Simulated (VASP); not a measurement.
# Ni (Im-3m) in VASP: a series of runs

Ni is run at these levels: PBE; tasks: single point, relaxation of cell and atoms.

All numbers are computed with VASP 6.6.1; they aren't measurements. Logs are shortened: lines on timing, memory, paths and dates and some standing lists are left out, and cuts for length are marked.

### Step 1. The cell of the first run

Symmetry: Im-3m, No. 229, cubic system. Conventional cell: a = 2.699 Å, b = 2.699 Å, c = 2.699 Å, α = 90.00°, β = 90.00°, γ = 90.00°. Within 3.1 Å of Ni (site symmetry m-3m) lie 14 Ni at 2.34 to 2.70 Å.

### Step 2. Single point, PBE (volume scaled by 0.9)

Contents of INCAR:

```
PREC = Accurate
ENCUT = 520
EDIFF = 1E-6
ISMEAR = -1
SIGMA = 0.1
LREAL = F
LASPH = T
NELM = 100
ALGO = Normal
ISIF = 2
LWAVE = F
LCHARG = F
GGA = PE
NBANDS = 11
```

Contents of KPOINTS:

```
Automatic mesh
0
Gamma
  21 21 21
```

Contents of POSCAR:

```
Ni
1.0
   -1.3495245429      1.3495245429      1.3495245429
    1.3495245429     -1.3495245429      1.3495245429
    1.3495245429      1.3495245429     -1.3495245429
Ni
1
Direct
    0.0000000000      0.0000000000      0.0000000000
```

Potentials or basis: VASP PAW PBE potentials, release 64 (Ni).

Run with:

```
cat potpaw_PBE.64/Ni/POTCAR > POTCAR
mpirun -np 1 vasp_std > vasp.out
```

OUTCAR:

```text
PREC = Accurate
   ENCUT = 520
   EDIFF = 1E-6
   ISMEAR = -1
   LREAL = F
   LASPH = T
   NELM = 100
   ISIF = 2
   GGA = PE

 ion  position               nearest neighbor table
   1  0.000  0.000  0.000-

  LATTYP: Found a body centered cubic cell.
 ALAT       =     2.6990490858

  Lattice vectors:

 A1 = (  -1.3495245429,   1.3495245429,   1.3495245429)
 A2 = (   1.3495245429,  -1.3495245429,   1.3495245429)
 A3 = (   1.3495245429,   1.3495245429,  -1.3495245429)

Analysis of symmetry for initial positions (statically):
=====================================================================
 Subroutine PRICEL returns:
 Original cell was already a primitive cell.

 Routine SETGRP: Setting up the symmetry group for a
 body centered cubic supercell.

 Subroutine GETGRP returns: Found 48 space group operations
 (whereof 48 operations were pure point group operations)
 out of a pool of 48 trial point group operations.

The static configuration has the point symmetry O_h .

Analysis of symmetry for dynamics (positions and initial velocities):
=====================================================================
 Subroutine PRICEL returns:
 Original cell was already a primitive cell.

 Routine SETGRP: Setting up the symmetry group for a
 body centered cubic supercell.

 Subroutine GETGRP returns: Found 48 space group operations
 (whereof 48 operations were pure point group operations)
 out of a pool of 48 trial point group operations.

The dynamic configuration has the point symmetry O_h .

 Subroutine INISYM returns: Found 48 space group operations
 (whereof 48 operations are pure point group operations),
 and found     1 'primitive' translations

----------------------------------------------------------------------------------------

                                     Primitive cell

  volume of cell :       9.8311

  direct lattice vectors                    reciprocal lattice vectors
    -1.349524543  1.349524543  1.349524543     0.000000000  0.370500857  0.370500857
     1.349524543 -1.349524543  1.349524543     0.370500857  0.000000000  0.370500857
     1.349524543  1.349524543 -1.349524543     0.370500857  0.370500857  0.000000000

  length of vectors
     2.337445074  2.337445074  2.337445074     0.523967337  0.523967337  0.523967337

  position of ions in fractional coordinates (direct lattice)
     0.000000000  0.000000000  0.000000000

  ion indices of the primitive-cell ions
   primitive index   ion index
                 1           1

----------------------------------------------------------------------------------------

 KPOINTS: Automatic mesh

Automatic generation of k-mesh.
 Grid dimensions read from file:
 generate k-points for:   21   21   21

 Generating k-lattice:

  Cartesian coordinates                     Fractional coordinates (reciprocal lattice)
     0.000000000  0.017642898  0.017642898     0.047619048  0.000000000  0.000000000
     0.017642898  0.000000000  0.017642898     0.000000000  0.047619048  0.000000000
     0.017642898  0.017642898  0.000000000     0.000000000  0.000000000  0.047619048

  Length of vectors
     0.024950826  0.024950826  0.024950826

  Shift w.r.t. Gamma in fractional coordinates (k-lattice)
     0.000000000  0.000000000  0.000000000

 Subroutine IBZKPT returns following result:
 ===========================================

 Found    286 irreducible k-points:

 Following reciprocal coordinates:
            Coordinates               Weight
  0.000000  0.000000  0.000000      1.000000
  0.047619  0.000000  0.000000     12.000000
  0.095238  0.000000  0.000000     12.000000
  0.142857  0.000000  0.000000     12.000000
  0.190476  0.000000  0.000000     12.000000
  0.238095  0.000000  0.000000     12.000000
[... 16 lines left out ...]
  0.142857  0.095238  0.000000     48.000000
  0.190476  0.095238 -0.000000     48.000000
 [... further k-points ...]
   k-points           NKPTS =    286   k-points in BZ     NKDIM =    286   number of bands    NBANDS=     11
   number of dos      NEDOS =    301   number of ions     NIONS =      1
   total plane-waves  NPLWV =   5832
   dimension x,y,z NGX =    18 NGY =   18 NGZ =   18
   dimension x,y,z NGXF=    36 NGYF=   36 NGZF=   36
   ions per type =               1
   NGX,Y,Z   is equivalent  to a cutoff of  12.80, 12.80, 12.80 a.u.
   NGXF,Y,Z  is equivalent  to a cutoff of  25.60, 25.60, 25.60 a.u.
 SYSTEM =  unknown system
   PREC   = accura    normal or accurate (medium, high low for compatibility)
   ISTART =      0    job   : 0-new  1-cont  2-samecut
   ICHARG =      2    charge: 1-file 2-atom 10-const
   ISPIN  =      1    spin polarized calculation?
   LNONCOLLINEAR =      F non collinear calculations
   LSORBIT =      F    spin-orbit coupling
   LASPH  =      T    aspherical Exc in radial PAW
   ENCUT  =  520.0 eV  38.22 Ry    6.18 a.u.   4.35  4.35  4.35*2*pi/ulx,y,z
   NELM   =    100;   NELMIN=  2; NELMDL= -5     # of ELM steps
   EDIFF  = 0.1E-05   stopping-criterion for ELM
   LREAL  =      F    real-space projection
   EDIFFG = 0.1E-04   stopping-criterion for IOM
   NSW    =      0    number of steps for IOM
   IBRION =     -1    ionic relax: 0-MD 1-quasi-New 2-CG
   NFREE  =      0    steps in history (QN), initial steepest desc. (CG)
   ISIF   =      2    stress and relaxation
   ISYM   =      2    0-nonsym 1-usesym 2-fastsym
   POTIM  = 0.5000    time-step for ionic-motion
   TEBEG  =    0.0;   TEEND  =   0.0 temperature during run
   PSTRESS=    0.0 pullay stress
   NELECT =      10.0000    total number of electrons
   NUPDOWN=      -1.0000    fix difference up-down
   EMIN   =  10.00;   EMAX   =-10.00  energy-range for DOS
   EFERMI =   0.00;   METHOD = LEGACY
   ISMEAR =    -1;   SIGMA  =   0.10  broadening in eV -4-tet -1-fermi 0-gaus
   EFERMI_NEDOS =   21; number of points for ismear=-14 and -15
   IALGO  =     38    algorithm
   IMIX   =      4    mixing-type and parameters
     AMIX     =   0.40;   BMIX     =  1.00
     AMIX_MAG =   1.60;   BMIX_MAG =  1.00
  volume/ion in A,a.u.               =       9.83        66.34
  Fermi-wavevector in a.u.,A,eV,Ry     =   1.646420  3.111283 36.881310  2.710700
  Thomas-Fermi vector in A             =   2.736051
   LORBIT       =      0    0 simple, 1 ext, 2 COOP (PROOUT), +10 PAW based schemes
   GGA     = PE    functional components
   LHFCALC =     F    Hartree Fock is set to
   AEXX    =    0.0000 exact exchange contribution
   IVDW    =     0    specifies the selected vdW correction
   LEPSILON=     F    determine dielectric tensor
   LRPA    =     F    only Hartree local field effects (RPA)
 non-spin polarized calculation
  energy-cutoff  :      520.00
  volume of cell :        9.83
 maximum number of plane-waves:       276
 NGX is ok and might be reduce to    18
   NGX =  9   NGY =  9   NGZ =  9

 number of electron      10.0000004 magnetization

 Free energy of the ion-electron system (eV)
  ---------------------------------------------------
  ext. energy  EPLUGINS =         0.00000000
  ---------------------------------------------------
  free energy    TOTEN  =        -5.31378231 eV

  energy without entropy =       -5.25450380  energy(sigma->0) =       -5.28414305

 E-fermi :  10.7081     XC(G=0): -13.8608

 val. band max:       10.7045567228   @ k =  -0.2381   0.2381   0.1905
 cond. band min:      10.7088110830   @ k =  -0.3810  -0.4762   0.2381
 fundamental gap:      0.0042543601
 Fermi energy:        10.7081443764

 k-point     1 :       0.0000    0.0000    0.0000
  band No.  band energies     occupation
      1       1.1443      2.00000
      2       8.5117      2.00000
      3       8.5117      2.00000
      4       8.5117      2.00000
      5      10.0405      1.99748
      6      10.0405      1.99748
      7      38.2255      0.00000
      8      38.2255      0.00000
      9      38.2255      0.00000
     10      43.8703      0.00000
     11      43.8703      0.00000

 k-point     2 :       0.0476    0.0000    0.0000
  band No.  band energies     occupation
      1       1.2460      2.00000
      2       8.4856      2.00000
      3       8.5095      2.00000
      4       8.5619      2.00000
      5      10.0135      1.99808
      6      10.0426      1.99743
      7      37.4772      0.00000
      8      38.0716      0.00000
      9      38.1313      0.00000
     10      43.1783      0.00000
     11      43.8702      0.00000

 k-point     3 :       0.0952    0.0000    0.0000
  band No.  band energies     occupation
      1       1.5473      2.00000
      2       8.4102      2.00000
      3       8.4978      2.00000
      4       8.7096      2.00000
      5       9.9437      1.99904
      6      10.0490      1.99726
      7      35.6568      0.00000
      8      37.5218      0.00000
      9      37.8858      0.00000
     10      42.2199      0.00000
     11      42.5431      0.00000

 k-point     4 :       0.1429    0.0000    0.0000
  band No.  band energies     occupation
      1       2.0367      2.00000
      2       8.2932      2.00000
      3       8.4652      2.00000
      4       8.9466      2.00000
      5       9.8621      1.99958
      6      10.0608      1.99692
      7      33.3295      0.00000
      8      36.5544      0.00000
      9      37.5658      0.00000
     10      40.3791      0.00000
     11      41.7021      0.00000
[... 239 lines left out ...]
 k-point    22 :       0.0952    0.0952    0.0000
  band No.  band energies     occupation
      1       2.3238      2.00000
      2       8.2834      2.00000
      3       8.3550      2.00000
      4       9.1198      2.00000
      5       9.7986      1.99978
      6      10.0930      1.99575
      7      32.9903      0.00000
      8      34.2623      0.00000
      9      38.5226      0.00000
     10      38.5591      0.00000
     11      42.1412      0.00000

 k-point    23 :       0.1429    0.0952    0.0000
  band No.  band energies     occupation
      1       2.9665      2.00000
      2       8.1526      2.00000
      3       8.2650      2.00000
      4       9.4513      1.99999
      5       9.7366      1.99988
      6      10.1310      1.99379
      7      30.8678      0.00000
      8      32.8119      0.00000
      9      37.0002      0.00000
     10      38.5093      0.00000
     11      42.3569      0.00000

 k-point    24 :       0.1905    0.0952   -0.0000
  band No.  band energies     occupation
      1       3.7286      2.00000
      2       7.9931      2.00000
      3       8.1864      2.00000
      4       9.7189      1.99990
      5       9.8453      1.99964
      6      10.1765      1.99023
      7      28.4153      0.00000
      8      31.7018      0.00000
      9      35.6180      0.00000
     10      38.3319      0.00000
     11      42.7526      0.00000

 [... further k-points ...]
[... 5 lines left out ...]
  --------------------------------------------------------------------------------------
  -------------------------------------------------------------------------------------
  Total        1.6134420      1.6134420      1.6134420      0.0000000      0.0000000     -0.0000000
  in kB      262.9429784    262.9429784    262.9429784      0.0000000      0.0000000     -0.0000000
  external PRESSURE =     262.9429784 kB  Pullay stress =       0.0000000 kB

 VOLUME and BASIS-vectors are now :
 -----------------------------------------------------------------------------
  energy-cutoff  :      520.00
  volume of cell :        9.83
      direct lattice vectors                 reciprocal lattice vectors
    -1.349524543  1.349524543  1.349524543     0.000000000  0.370500857  0.370500857
     1.349524543 -1.349524543  1.349524543     0.370500857  0.000000000  0.370500857
     1.349524543  1.349524543 -1.349524543     0.370500857  0.370500857  0.000000000

 POSITION                                       TOTAL-FORCE (eV/Angst)
 -----------------------------------------------------------------------------------
      0.00000      0.00000      0.00000         0.000000      0.000000      0.000000
 -----------------------------------------------------------------------------------
    total drift:                                0.000000      0.000000      0.000000

  FREE ENERGIE OF THE ION-ELECTRON SYSTEM (eV)
  ---------------------------------------------------
  free  energy   TOTEN  =        -5.3137823105 eV

  energy  without entropy=       -5.2545037959  energy(sigma->0) =       -5.28414305
```

Wall time 13 s (1 thread of Intel Xeon 6975P-C (Granite Rapids), shared host); peak memory 0.14 GiB.

Results:

* Free energy: -5.3138 eV
* Pressure: 26.3 GPa
* Band gap on the k mesh: zero (band 5 reaches 11.14 eV, above the bottom of band 6 at 9.97 eV)

Caveat: the run has no spin polarisation. Spin polarisation is off, so any magnetic state and its effect on volume and gap are missing.

(Continued in part 2 of 2.)
